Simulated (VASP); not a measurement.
# H16SO10 in VASP: further runs

H16SO10 is run at these levels: r2SCAN; tasks: single point.

Program: VASP 6.6.1. These are calculated values, not measurements. Logs are shortened: lines on timing, memory, paths and dates and some standing lists are left out, and cuts for length are marked.

### Step 1. The cell of the first run

The cell holds a disordered packing, 27 atoms: a = 6.797 Å, b = 6.797 Å, c = 6.797 Å, α = 90.00°, β = 90.00°, γ = 90.00°.

### Step 2. Single point, r2SCAN

Contents of POSCAR:

```
H16SO10
1.0
    6.7968840000      0.0000000000      0.0000000000
    0.0000000000      6.7968840000      0.0000000000
    0.0000000000      0.0000000000      6.7968840000
O H S
10 16 1
Direct
    0.2027840993      0.4092316420      0.8370159032
    0.3791737508      0.6865793208      1.0907498201
    0.1917349185      0.9342369239      0.8220678770
    0.4354054005      0.0207300875      0.3711553706
    0.7038078037      0.8382517636      0.6264046878
    0.8452549727      0.2006949067      0.8888484782
    0.7807401156      0.6317012325      0.1776696498
    0.1340320064      0.6751917496      0.4886651001
    0.9881881168      0.2267509641      0.3361246124
    0.7184174395      0.3622836582      0.5151625362
    0.1775078109      0.4623736406      0.7087218202
    0.0914242468      0.3282827837      0.8805946960
    0.3504252831      0.7930398694      1.0025182128
    0.3210147473      0.5814134830      1.0095508471
    0.2131123615      0.8707960883      0.7020422888
    0.2470102476      1.0597061830      0.8046628426
    0.3046395966      0.0694288736      0.3950192471
    0.4406872326     -0.0676633587      0.2623113768
    0.6033352931      0.9033551257      0.5475744473
    0.6953333322      0.6992763154      0.6001279410
    0.7962472215      0.2525421943      0.7659833535
    0.8480209461      0.0607631379      0.8682066665
    0.8455198000      0.6848726564      0.0618077342
    0.6421471957      0.6365858237      0.1394315395
    0.0133296375      0.7467392411      0.4707892617
    0.2070654729      0.6760156566      0.3679333059
    0.7830058597      0.2779950342      0.3313871474
```

Contents of INCAR.step1:

```
PREC = Accurate
ENCUT = 520
ISMEAR = -1
SIGMA = 0.05
LREAL = Auto
LASPH = T
NELM = 80
NBANDS = 60
GGA = PE
ALGO = Normal
EDIFF = 1E-4
LWAVE = T
LCHARG = F
```

Contents of INCAR.step2:

```
PREC = Accurate
ENCUT = 520
EDIFF = 1E-6
ISMEAR = -1
SIGMA = 0.05
LREAL = Auto
LASPH = T
NELM = 80
ALGO = Normal
ISIF = 2
LWAVE = F
LCHARG = F
METAGGA = R2SCAN
LMIXTAU = T
NBANDS = 60
ISTART = 1
```

Contents of KPOINTS:

```
Automatic mesh
0
Gamma
  1 1 1
```

Potentials or basis: VASP PAW PBE potentials, release 64 (O, H, S).

Started as:

```
$ cat potpaw_PBE.64/O/POTCAR potpaw_PBE.64/H/POTCAR potpaw_PBE.64/S/POTCAR > POTCAR
$ cp INCAR.step1 INCAR
$ mpirun -np 1 vasp_gam > vasp.out
$ cp INCAR.step2 INCAR
$ mpirun -np 1 vasp_gam > vasp.out
```

OUTCAR:

```text
PREC = Accurate
   ENCUT = 520
   EDIFF = 1E-6
   ISMEAR = -1
   LREAL = Auto
   LASPH = T
   NELM = 80
   ISIF = 2
   METAGGA = R2SCAN
   ISTART = 1

 ion  position               nearest neighbor table
   1  0.203  0.409  0.837-  11 0.96  12 0.98
   2  0.379  0.687  0.091-  13 0.96  14 0.99
   3  0.192  0.934  0.822-  15 0.93  16 0.94
   4  0.435  0.021  0.371-  18 0.95  17 0.96
   5  0.704  0.838  0.626-  20 0.96  19 0.97
   6  0.845  0.201  0.889-  22 0.96  21 0.97
   7  0.781  0.632  0.178-  23 0.97  24 0.98
   8  0.134  0.675  0.489-  26 0.96  25 0.96
   9  0.988  0.227  0.336-  27 1.44
  10  0.718  0.362  0.515-  27 1.44
  11  0.178  0.462  0.709-   1 0.96
  12  0.091  0.328  0.881-   1 0.98
  13  0.350  0.793  0.003-   2 0.96
  14  0.321  0.581  0.010-   2 0.99
[... 10 lines left out ...]
  25  0.013  0.747  0.471-   8 0.96
  26  0.207  0.676  0.368-   8 0.96
  27  0.783  0.278  0.331-   9 1.44  10 1.44

  LATTYP: Found a simple cubic cell.
 ALAT       =     6.7968840000

  Lattice vectors:

 A1 = (   6.7968840000,   0.0000000000,   0.0000000000)
 A2 = (   0.0000000000,   6.7968840000,   0.0000000000)
 A3 = (   0.0000000000,   0.0000000000,   6.7968840000)

Analysis of symmetry for initial positions (statically):
=====================================================================
 Subroutine PRICEL returns:
 Original cell was already a primitive cell.

 Routine SETGRP: Setting up the symmetry group for a
 simple cubic supercell.

 Subroutine GETGRP returns: Found  1 space group operations
 (whereof  1 operations were pure point group operations)
 out of a pool of 48 trial point group operations.

The static configuration has the point symmetry C_1 .

Analysis of symmetry for dynamics (positions and initial velocities):
=====================================================================
 Subroutine PRICEL returns:
 Original cell was already a primitive cell.

 Routine SETGRP: Setting up the symmetry group for a
 simple cubic supercell.

 Subroutine GETGRP returns: Found  1 space group operations
 (whereof  1 operations were pure point group operations)
 out of a pool of 48 trial point group operations.

The dynamic configuration has the point symmetry C_1 .

 Subroutine INISYM returns: Found  1 space group operations
 (whereof  1 operations are pure point group operations),
 and found     1 'primitive' translations

----------------------------------------------------------------------------------------

                                     Primitive cell

  volume of cell :     313.9999

  direct lattice vectors                    reciprocal lattice vectors
     6.796884000  0.000000000  0.000000000     0.147126242  0.000000000  0.000000000
     0.000000000  6.796884000  0.000000000     0.000000000  0.147126242  0.000000000
     0.000000000  0.000000000  6.796884000     0.000000000  0.000000000  0.147126242

  length of vectors
     6.796884000  6.796884000  6.796884000     0.147126242  0.147126242  0.147126242

  position of ions in fractional coordinates (direct lattice)
     0.202784099  0.409231642  0.837015903
     0.379173751  0.686579321  0.090749820
     0.191734919  0.934236924  0.822067877
     0.435405401  0.020730087  0.371155371
     0.703807804  0.838251764  0.626404688
     0.845254973  0.200694907  0.888848478
[... 19 lines left out ...]
     0.207065473  0.676015657  0.367933306
     0.783005860  0.277995034  0.331387147

  ion indices of the primitive-cell ions
   primitive index   ion index
                 1           1
                 2           2
                 3           3
                 4           4
                 5           5
                 6           6
[... 19 lines left out ...]
                26          26
                27          27

----------------------------------------------------------------------------------------

 KPOINTS: Automatic mesh

Automatic generation of k-mesh.
 Grid dimensions read from file:
 generate k-points for:    1    1    1

 Generating k-lattice:

  Cartesian coordinates                     Fractional coordinates (reciprocal lattice)
     0.147126242  0.000000000  0.000000000     1.000000000  0.000000000  0.000000000
     0.000000000  0.147126242  0.000000000     0.000000000  1.000000000  0.000000000
     0.000000000  0.000000000  0.147126242     0.000000000  0.000000000  1.000000000

  Length of vectors
     0.147126242  0.147126242  0.147126242

  Shift w.r.t. Gamma in fractional coordinates (k-lattice)
     0.000000000  0.000000000  0.000000000

 Subroutine IBZKPT returns following result:
 ===========================================

 Found      1 irreducible k-points:

 Following reciprocal coordinates:
            Coordinates               Weight
  0.000000  0.000000  0.000000      1.000000
   k-points           NKPTS =      1   k-points in BZ     NKDIM =      1   number of bands    NBANDS=     60
   number of dos      NEDOS =    301   number of ions     NIONS =     27
   total plane-waves  NPLWV = 157464
   dimension x,y,z NGX =    54 NGY =   54 NGZ =   54
   dimension x,y,z NGXF=   108 NGYF=  108 NGZF=  108
   ions per type =              10  16   1
   NGX,Y,Z   is equivalent  to a cutoff of  13.21, 13.21, 13.21 a.u.
   NGXF,Y,Z  is equivalent  to a cutoff of  26.42, 26.42, 26.42 a.u.
 SYSTEM =  unknown system
   PREC   = accura    normal or accurate (medium, high low for compatibility)
   ISTART =      1    job   : 0-new  1-cont  2-samecut
   ICHARG =      0    charge: 1-file 2-atom 10-const
   ISPIN  =      1    spin polarized calculation?
   LNONCOLLINEAR =      F non collinear calculations
   LSORBIT =      F    spin-orbit coupling
   LASPH  =      T    aspherical Exc in radial PAW
   ENCUT  =  520.0 eV  38.22 Ry    6.18 a.u.  12.64 12.64 12.64*2*pi/ulx,y,z
   NELM   =     80;   NELMIN=  2; NELMDL=  0     # of ELM steps
   EDIFF  = 0.1E-05   stopping-criterion for ELM
   LREAL  =      T    real-space projection
   EDIFFG = 0.1E-04   stopping-criterion for IOM
   NSW    =      0    number of steps for IOM
   IBRION =     -1    ionic relax: 0-MD 1-quasi-New 2-CG
   NFREE  =      0    steps in history (QN), initial steepest desc. (CG)
   ISIF   =      2    stress and relaxation
   ISYM   =      2    0-nonsym 1-usesym 2-fastsym
   POTIM  = 0.5000    time-step for ionic-motion
   TEBEG  =    0.0;   TEEND  =   0.0 temperature during run
   PSTRESS=    0.0 pullay stress
   NELECT =      82.0000    total number of electrons
   NUPDOWN=      -1.0000    fix difference up-down
   EMIN   =  10.00;   EMAX   =-10.00  energy-range for DOS
   EFERMI =   0.00;   METHOD = LEGACY
   ISMEAR =    -1;   SIGMA  =   0.05  broadening in eV -4-tet -1-fermi 0-gaus
   EFERMI_NEDOS =   21; number of points for ismear=-14 and -15
   IALGO  =     38    algorithm
   IMIX   =      4    mixing-type and parameters
     AMIX     =   0.40;   BMIX     =  1.00
     AMIX_MAG =   1.60;   BMIX_MAG =  1.00
  volume/ion in A,a.u.               =      11.63        78.48
  Fermi-wavevector in a.u.,A,eV,Ry     =   1.046413  1.977433 14.898096  1.094979
  Thomas-Fermi vector in A             =   2.181250
   LORBIT       =      0    0 simple, 1 ext, 2 COOP (PROOUT), +10 PAW based schemes
   METAGGA = R2SCAN    functional components
   LHFCALC =     F    Hartree Fock is set to
   AEXX    =    0.0000 exact exchange contribution
   IVDW    =     0    specifies the selected vdW correction
   LEPSILON=     F    determine dielectric tensor
   LRPA    =     F    only Hartree local field effects (RPA)
 non-spin polarized calculation
  energy-cutoff  :      520.00
  volume of cell :      314.00
 maximum number of plane-waves:      4193
 NGX is ok and might be reduce to    50

 number of electron      82.0000002 magnetization

 Free energy of the ion-electron system (eV)
  ---------------------------------------------------
  ext. energy  EPLUGINS =         0.00000000
  ---------------------------------------------------
  free energy    TOTEN  =      -149.08159300 eV

  energy without entropy =     -149.08159300  energy(sigma->0) =     -149.08159300

 E-fermi :  -2.8011     XC(G=0):  -7.0407

 val. band max:       -4.0461121812   @ k =   0.0000   0.0000   0.0000
 cond. band min:      -0.2432731173   @ k =   0.0000   0.0000   0.0000
 fundamental gap:      3.8028390639
 Fermi energy:        -2.8011078640

 k-point     1 :       0.0000    0.0000    0.0000
  band No.  band energies     occupation
      1     -26.5334      2.00000
      2     -24.0518      2.00000
      3     -23.8965      2.00000
      4     -23.8517      2.00000
      5     -23.6321      2.00000
      6     -23.4817      2.00000
[... 45 lines left out ...]
     52       6.4348      0.00000
     53       7.0122      0.00000
 [bands above 53 left out]

------------------------ aborting loop because EDIFF is reached ----------------------------------------

  FORCE on cell =-STRESS in cart. coord.  units (eV):
  Direction    XX          YY          ZZ          XY          YZ          ZX
  --------------------------------------------------------------------------------------
  -------------------------------------------------------------------------------------
  Total       -0.6740536      1.3969395      0.8700626     -0.0418839      0.7296513     -0.1993169
  in kB       -3.4393424      7.1278509      4.4394739     -0.2137115      3.7230287     -1.0170100
  external PRESSURE =       2.7093275 kB  Pullay stress =       0.0000000 kB

 VOLUME and BASIS-vectors are now :
 -----------------------------------------------------------------------------
  energy-cutoff  :      520.00
  volume of cell :      314.00
      direct lattice vectors                 reciprocal lattice vectors
     6.796884000  0.000000000  0.000000000     0.147126242  0.000000000  0.000000000
     0.000000000  6.796884000  0.000000000     0.000000000  0.147126242  0.000000000
     0.000000000  0.000000000  6.796884000     0.000000000  0.000000000  0.147126242

 POSITION                                       TOTAL-FORCE (eV/Angst)
 -----------------------------------------------------------------------------------
      1.37830      2.78150      5.68910         0.449766     -0.347618      0.909014
      2.57720      4.66660      0.61682         0.132410     -0.695411      0.213922
      1.30320      6.34990      5.58750        -0.454233     -0.276483      1.870832
      2.95940      0.14090      2.52270         0.768430      0.515650      0.864832
      4.78370      5.69750      4.25760         0.384707      0.207998      0.288196
      5.74510      1.36410      6.04140         0.087295      0.302887      0.355589
[... 19 lines left out ...]
      1.40740      4.59480      2.50080         0.076565      0.044823     -0.610208
      5.32200      1.88950      2.25240         0.660179      0.286833      0.255294
 -----------------------------------------------------------------------------------
    total drift:                                0.004296     -0.001827      0.003881

  FREE ENERGIE OF THE ION-ELECTRON SYSTEM (eV)
  ---------------------------------------------------
  free  energy   TOTEN  =      -149.0815929995 eV

  energy  without entropy=     -149.0815929994  energy(sigma->0) =     -149.08159300
```

Wall time 3.2 min (1 thread of AMD EPYC 7R13 (Zen 3), shared host); peak memory 0.37 GiB.

What came out:

```
Free energy   : -149.0816 eV
Pressure      : 0.3 GPa
Largest force : 2.316 eV/Å
```

Forces on the atoms (eV/Å):
```
O    0.450 -0.348  0.909
O    0.132 -0.695  0.214
O   -0.454 -0.276  1.871
O    0.768  0.516  0.865
O    0.385  0.208  0.288
O    0.087  0.303  0.356
O    0.026  0.225 -0.287
O    0.256 -0.110  0.931
O    0.179 -0.388 -0.410
O   -0.561  0.134  0.128
H   -0.397  0.188 -0.465
H   -0.193  0.293 -0.383
H   -0.310  1.017 -0.546
H   -0.019 -0.518  0.226
H    0.113 -1.362 -1.870
H    0.502  1.589  0.008
H   -0.316 -0.066 -0.419
H   -0.527 -0.417 -0.437
H   -0.108 -0.171 -0.072
H   -0.185 -0.107 -0.123
H   -0.211  0.191 -0.264
H    0.148 -0.348 -0.166
H    0.190 -0.270  0.187
H   -0.325  0.034  0.097
H   -0.365  0.046 -0.282
H    0.077  0.045 -0.610
S    0.660  0.287  0.255
```

Levels at points of the mesh, in eV from the Fermi level:
| k point | band 39 | band 40 | band 41 | band 42 | band 43 | band 44 |
| --- | --- | --- | --- | --- | --- | --- |
| (0.00, 0.00, 0.00) | -1.46 | -1.30 | -1.24 | 2.56 | 4.54 | 7.00 |

Caveat: the k points lie up to 0.92 Å⁻¹ apart, too coarse for converged energies, forces and pressures; the PAW data sets were made with another functional, which shifts forces and pressure a little.

### Step 3. Single point, r2SCAN

Contents of POSCAR:

```
H16SO10
1.0
    6.7968840000      0.0000000000      0.0000000000
    0.0000000000      6.7968840000      0.0000000000
    0.0000000000      0.0000000000      6.7968840000
O H S
10 16 1
Direct
    0.1948539949      0.4397603372      0.8467556604
    0.3792767392      0.7015126343      1.0844086790
    0.1924852624      0.9365026680      0.8246572988
    0.4513685977      0.0013976993      0.3588997547
    0.7267447848      0.8345736076      0.6077932182
    0.8239510929      0.2114204097      0.8791381462
    0.7711916225      0.6123982696      0.1730940237
    0.1300301726      0.6873885151      0.4844720022
    0.9766239942      0.2184089062      0.3138496994
    0.7196974378      0.3602386035      0.5222098832
    0.1889836578      0.5331266504      0.7391475270
    0.0801249514      0.3559866551      0.8570397847
    0.3213384251      0.7922012499      0.9779628430
    0.3439223032      0.5672893638      1.0456409143
    0.1603087532      0.8534499044      0.7065884897
    0.2597072423      1.0500399889      0.7802251738
    0.3319020893      0.0691787590      0.3344620859
    0.4780572980     -0.0913359710      0.2545578238
    0.6147522894      0.8941744482      0.5418512365
    0.7044551592      0.6966133305      0.5872396822
    0.7969828527      0.2552346046      0.7436643026
    0.8374278566      0.0684872656      0.8630278227
    0.8582167946      0.5818695744      0.0584679686
    0.6456782255      0.6479881075      0.1109773243
    0.0091806775      0.7459594720      0.4396426362
    0.2142305209      0.6831218541      0.3698459471
    0.7716771391      0.2758469911      0.3345944995
```

Contents of INCAR.step1:

```
ALGO = Normal
EDIFF = 1E-4
ENCUT = 520
GGA = PE
ISMEAR = -1
LASPH = True
LCHARG = False
LREAL = Auto
LWAVE = True
NBANDS = 60
NELM = 80
PREC = Accurate
SIGMA = 0.05
```

Contents of INCAR.step2:

```
ALGO = Normal
EDIFF = 1E-6
ENCUT = 520
ISIF = 2
ISMEAR = -1
ISTART = 1
LASPH = True
LCHARG = False
LMIXTAU = True
LREAL = Auto
LWAVE = False
METAGGA = R2SCAN
NBANDS = 60
NELM = 80
PREC = Accurate
SIGMA = 0.05
```

Contents of KPOINTS:

```
k-points
0
Gamma
  1 1 1
```

Potentials or basis: VASP PAW PBE potentials, release 64 (O, H, S).

Started as:

```
$ cat potpaw_PBE.64/O/POTCAR potpaw_PBE.64/H/POTCAR potpaw_PBE.64/S/POTCAR > POTCAR
$ cp INCAR.step1 INCAR
$ mpirun -np 1 vasp_gam > vasp.out
$ cp INCAR.step2 INCAR
$ mpirun -np 1 vasp_gam > vasp.out
```

Run time: 4.5 min. Hardware: 1 thread of Intel Xeon 8481C, shared host; peak memory 0.41 GiB.

Results (log left out):

* Free energy: -149.0223 eV
* Pressure: -1.2 GPa
* Largest force: 1.928 eV/Å

Forces on the atoms (eV/Å):
```
O    0.687  0.079  0.526
O    0.018  0.591 -0.507
O   -0.699 -1.764 -0.339
O    1.181 -0.168  0.683
O    0.123  0.122  0.075
O    0.175 -0.380 -0.516
O    1.000 -0.266 -1.364
O    0.157 -0.029  0.386
O   -0.741  0.156  0.222
O   -0.131  0.096  0.253
H   -0.552 -0.532 -0.240
H   -0.455  0.018 -0.335
H    0.267 -0.849  0.872
H   -0.276  0.379 -0.337
H    0.452  0.904  0.624
H    0.457  0.818 -0.477
H   -0.877  0.284 -0.347
H   -0.516 -0.114 -0.287
H   -0.101  0.281 -0.002
H    0.082 -0.461  0.077
H   -0.149  0.014  0.489
H    0.101  0.584  0.163
H   -0.698  0.245  1.134
H   -0.239 -0.011  0.186
H   -0.504  0.064 -0.043
H    0.204  0.083 -0.136
S    1.033 -0.142 -0.760
```

Stress tensor (GPa, compression positive):
```
-1.14  0.54  0.49
 0.54 -1.13 -0.18
 0.49 -0.18 -1.39
```

Levels at points of the mesh, in eV from the Fermi level:
```
           k point  band 39  band 40  band 41  band 42  band 43  band 44
(0.00, 0.00, 0.00)    -1.60    -1.43    -1.29     2.54     4.31     6.75
```

Caveat: the k points lie up to 0.92 Å⁻¹ apart, too coarse for converged energies, forces and pressures; the PAW data sets were made with another functional, which shifts forces and pressure a little.

[end of part 1 of 2]
